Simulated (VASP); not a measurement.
Here is a VASP 6.6.1 calculation.

The input INCAR:

```
SYSTEM = Al3B2As
PREC     = Accurate       ! precision mode
ENCUT    = 520            ! plane-wave cutoff, eV
EDIFF    = 1E-6           ! SCF threshold, eV
ISMEAR   = 0              ! smearing method
SIGMA    = 0.1            ! smearing width, eV
LREAL    = .FALSE.        ! projectors in reciprocal space
LASPH    = .TRUE.         ! aspherical terms in the spheres
NELM     = 80             ! most SCF steps
ALGO     = Normal         ! electronic algorithm
ISIF     = 2              ! what is computed and relaxed
LWAVE    = .FALSE.        ! write WAVECAR
LCHARG   = .FALSE.        ! write CHGCAR
GGA      = PE             ! functional
NBANDS   = 19             ! bands
```

The input KPOINTS:

```
Automatic mesh
0
G
  4 4 4
  0 0 0
```

Contents of POSCAR:

```
Al3B2As
1.0
    2.6350232300     -4.2905860900      0.0000000000
    2.6350232300      4.2905860900      0.0000000000
    0.0000000000      0.0000000000      3.9554320700
Al B As
3 2 1
Direct
    0.1558577600      0.8441422400      0.0000000000
    0.8441422400      0.1558577600      0.0000000000
    0.0000000000      0.0000000000      0.5000000000
    0.0000000000      0.5000000000      0.5000000000
    0.5000000000      0.0000000000      0.5000000000
    0.5000000000      0.5000000000      0.0000000000
```

Potentials or basis: VASP PAW PBE potentials, release 64 (Al, B, As).

Command:

```sh
$ cat potpaw_PBE.64/Al/POTCAR potpaw_PBE.64/B/POTCAR potpaw_PBE.64/As/POTCAR > POTCAR
$ mpirun -np 1 vasp_std > vasp.out
```

What does it give for the pressure?

-2.1 GPa.

Estimate the band gap on the k mesh.

zero (bands 10 and 11 overlap by 2.74 eV).

Forces on the atoms (eV/Å):
```
Al   0.000 -2.899  0.000
Al   0.000  2.899  0.000
Al   0.000  0.000  0.000
B    0.000  0.000  0.000
B    0.000  0.000  0.000
As   0.000  0.000  0.000
```

Caveat: the k points lie up to 0.40 Å⁻¹ apart, too coarse for converged energies and pressures of a metal; forces of over 1 eV/Å act on the atoms, so gaps and moduli don't describe the material at rest.

Time and hardware: the PBE single point behind this (6 atoms in its input) took 19 s on one MPI rank of Intel Xeon 6975P-C (Granite Rapids). The host was shared, so the time is rough.
